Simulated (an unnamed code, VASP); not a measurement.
**One calculation of TiSn2Te3, two programs**

File INCAR:

```
  PREC = Accurate
  ENCUT = 600
  EDIFF = 1E-7
  ISMEAR = 0
  SIGMA = 0.1
  LREAL = False
  LASPH = True
  NELM = 80
  ALGO = Normal
  ISIF = 3
  LWAVE = False
  LCHARG = False
  GGA = PE
  IBRION = 2
  NSW = 90
  EDIFFG = -0.04
```

KPOINTS

```
regular mesh
0
Gamma
  6 6 4
```

The input POSCAR:

```
TiSn2Te3
1.0
    5.4775097973      0.0000000000      0.0000000000
   -2.7387548986      4.7436626339      0.0000000000
    0.0000000000      0.0000000000      6.3985476611
Ti Sn Te
1 2 3
Direct
    0.0000000000      0.0000000000      0.0000000000
    0.3333333333      0.6666666667      0.0000000000
    0.6666666667      0.3333333333      0.0000000000
    0.3333333333      0.6666666667      0.5000000000
    0.6666666667      0.3333333333      0.5000000000
    0.0000000000      0.0000000000      0.5000000000
```

Input for the unnamed code:

```yaml
crystal:
  lattice:
    - [5.4775097973, 0.0, 0.0]
    - [-2.7387548986, 4.7436626339, 0.0]
    - [0.0, 0.0, 6.3985476611]
  atoms:
    - { symbol: Ti, position: [0.0, 0.0, 0.0] }
    - { symbol: Sn, position: [0.3333333333, 0.6666666667, 0.0] }
    - { symbol: Sn, position: [0.6666666667, 0.3333333333, 0.0] }
    - { symbol: Te, position: [0.3333333333, 0.6666666667, 0.5] }
    - { symbol: Te, position: [0.6666666667, 0.3333333333, 0.5] }
    - { symbol: Te, position: [0.0, 0.0, 0.5] }
basis:
  ecutwfc: 420
kpoints:
  mp_grid: { grid: [6, 6, 4] }
hamiltonian:
  xc: pbe
scf:
  occupations: { method: gaussian, width: 0.1 }
  lower_state_search: "off"
output:
  forces: true
  stress: true
  eigenvalues: true
relax:
  adjacent_minimum: "off"
  f_tol: 0.04
  max_steps: 70
  cell: { stress_tol: 0.4 }
```

Alike in both runs: task relaxation of cell and atoms; functional PBE; k mesh 6 × 6 × 4; occupations gaussian, width 0.1 eV; no spin polarisation.

|  | VASP | unnamed code |
| --- | --- | --- |
| version | VASP 6.6.1 | unnamed code |
| potentials or method | VASP PAW PBE potentials, release 64 (Ti_sv, Sn_d, Te) | scalar-relativistic, plane waves, PAW |
| plane-wave cutoff (eV) | 600 | 420 |
| valence electrons in the cell | 58 | 88 |

|  | VASP | unnamed code | unnamed code less VASP |
| --- | --- | --- | --- |
| gap on the k mesh at the Fermi level, each at its own relaxed structure (eV) | none | none | - |
| relaxed volume (Å³/atom) | 27.51 | 27.48 | -0.023 |
| relaxed length of the cell vector where the two differ most in proportion (Å) | 6.096 | 6.087 | -0.0094 |

A gap of «none» marks a metal or a gap that the smearing closes. VASP's potentials hold 58 valence electrons a cell and the unnamed code's 88, so a difference there can come from the potentials and not from the codes.

Neither program's run includes spin-orbit coupling.

Time and hardware:

|  | unnamed code | VASP |
| --- | --- | --- |
| wall time | 15 s | not given |
| run on | 1 thread | 1 core |
| processor | AMD EPYC 9R45 (Zen 5) | Intel Xeon Platinum 8488C (Sapphire Rapids) |
| launch command | `dft run input.yaml --threads 1 --pin off --max-ram 2560MiB --backend cpu --events-out ev --progress --plain --runs-dir out` | `mpirun -np 1 vasp_std > vasp.out` |

Each time is that of a single run on a host shared with other jobs, which can slow it. The unnamed code's time covers its whole relaxation, of 3 steps. The unnamed code was a development build. These times show the scale of the cost.
